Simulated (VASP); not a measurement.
Ir: elastic constants with PBEsol

Crystal: Ir.

```
Ir
1.0
     0.00000    1.90804    1.90804
     1.90804    0.00000    1.90804
     1.90804    1.90804    0.00000
Ir
1
Direct
  0.00000 0.00000 0.00000
```

```
Program                   : VASP 6.6.1
Task                      : elastic constants
Functional                : PBEsol
Potentials or basis       : VASP PAW PBE potentials, release 64 (Ir)
Cutoff                    : 600 eV
k mesh                    : 20 × 20 × 20
Occupations               : fermi-dirac, width 0.15 eV
Spin                      : no spin polarisation
Dipole correction         : no
Ions in elastic constants : relaxed
Further INCAR settings    : ALGO = Fast; EDIFF = 1e-08; IBRION = 6; POTIM = 0.015; NSW = 1; ISIF = 3
```

```yaml
Elastic_constants_C11_C12_C44: 681, 284, 297 GPa
Voigt_bulk_modulus: 417 GPa
```

Elastic tensor in Voigt notation (GPa, in the Cartesian axes of the cell as first typed):
```
681 284 284   0   0   0
284 681 284   0   0   0
284 284 681   0   0   0
  0   0   0 297   0   0
  0   0   0   0 297   0
  0   0   0   0   0 297
```

Clamped-ion elastic tensor (GPa):
```
681 284 284   0   0   0
284 681 284   0   0   0
284 284 681   0   0   0
  0   0   0 297   0   0
  0   0   0   0 297   0
  0   0   0   0   0 297
```

It took 17 min on 1 thread of AMD EPYC 9R45 (Zen 5), on a shared host, peak memory 0.62 GiB.

On the elastic constants: the cell is under a pressure of 6.2 GPa, the mean of the first three numbers on OUTCAR's first "in kB" line. VASP's IBRION = 6 tables leave the pressure out of the nine constants of the upper-left block (C11, C12, …, C33). This is a convention, and it matters only for a stressed cell: the moduli and the test of stability need the slopes of stress against strain, which include it. So 6.2 GPa was added to those nine, and the others, such as C44, are unchanged. That makes C11 681 GPa in place of 675, and the Voigt bulk modulus 417 GPa in place of 411.

Caveat: the cell is under stress, which shifts elastic constants; the PAW data sets were made with another functional, which shifts forces and pressure a little.
